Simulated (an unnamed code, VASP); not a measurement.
## ZnSe in VASP and in the unnamed code

Contents of POSCAR:

```
ZnSe
1.0
    2.8470944059      2.8470944059      0.0000000000
   -2.8470944059      2.8470944059      0.0000000000
    0.0000000000      2.8470944059      2.8157969110
Zn Se
1 1
Direct
    0.0000000000      0.0000000000      0.0000000000
    0.7500000000      0.2500000000      0.5000000000
```

INCAR.step1

```
PREC = Accurate
ENCUT = 520
ISMEAR = 0
SIGMA = 0.01
LREAL = False
LASPH = True
NELM = 100
NBANDS = 16
GGA = PE
ALGO = Normal
EDIFF = 1E-4
LWAVE = True
LCHARG = False
```

File INCAR.step2:

```
PREC = Accurate
ENCUT = 520
EDIFF = 1E-6
ISMEAR = 0
SIGMA = 0.01
LREAL = False
LASPH = True
NELM = 100
ALGO = Normal
ISIF = 2
LWAVE = False
LCHARG = True
METAGGA = R2SCAN
LMIXTAU = True
LELF = True
LVHAR = True
NBANDS = 16
ISTART = 1
```

File KPOINTS:

```
regular mesh
0
Gamma
  8 8 8
```

Input for the unnamed code:

```yaml
crystal:
  lattice:
    - [2.84709440586, 2.84709440586, 0.0]
    - [-2.84709440586, 2.84709440586, 0.0]
    - [0.0, 2.84709440586, 2.815796911]
  atoms:
    - { symbol: Zn, position: [0.0, 0.0, 0.0] }
    - { symbol: Se, position: [0.75, 0.25, 0.5] }
kpoints:
  mp_grid: { grid: [8, 8, 8] }
scf:
  occupations: { method: fixed }
  convergence: { dr2_threshold: 1.0e-10 }
hamiltonian:
  xc: r2scan
  pseudopotentials: { kind: paw }
output:
  forces: true
  stress: true
  eigenstates:
    kpoints:
      - [0.0, 0.0, 0.0]
      - [-0.5, -0.5, -0.5]
      - [-0.5, 0.5, 0.0]
      - [0.0, 0.0, -0.5]
      - [0.0, -0.5, -0.5]
      - [0.0, 0.5, 0.0]
      - [-0.5, 0.0, 0.0]
      - [-0.5, 0.0, -0.5]
  eigenvalues: true
```

Change from the starting cell: film at in-plane strain +0.005.

Alike in both runs: task single point; functional r2SCAN; k mesh 8 × 8 × 8; no spin polarisation.

|  | VASP | unnamed code |
| --- | --- | --- |
| version | VASP 6.6.1 | unnamed code |
| potentials or method | VASP PAW PBE potentials, release 64 (Zn, Se) | PAW with the unnamed code's default frozen-core files, scalar-relativistic |
| plane-wave cutoff (eV) | 520 | 500 |
| occupations | gaussian, width 0.01 eV | fixed |
| valence electrons in the cell | 18 | 28 |

The unnamed code gave:

| Quantity | Value |
| --- | --- |
| gap on the k mesh at the Fermi level (eV) | 1.82 |
| pressure (GPa) | -0.3 |
| traceless stress, the component that is largest in VASP (GPa) | 0.27 |

Which values does VASP return?

gap on the k mesh at the Fermi level (eV): 1.83; pressure (GPa): -0.2; traceless stress, the component that is largest in VASP (GPa): 0.29.

VASP's potentials were made for PBE, not for r2SCAN. VASP's potentials hold 18 valence electrons a cell and the unnamed code's 28, so a difference there can come from the potentials and not from the codes.

Cost of the runs:

|  | VASP | unnamed code |
| --- | --- | --- |
| wall time | not given | 7 s |
| run on | 1 core | 1 thread |
| processor | Intel Xeon Platinum 8259CL (Skylake/Cascade Lake) | Intel Xeon 6975P-C (Granite Rapids) |
| launch command | `mpirun -np 1 vasp_std > vasp.out` | `dft run input.yaml --threads 1 --pin off --max-ram 3072MiB --backend cpu --events-out ev --progress --plain --runs-dir out` |

Each time is that of a single run on a shared host, so it is rough. A run may also have computed things that aren't shown. The unnamed code was a development build.
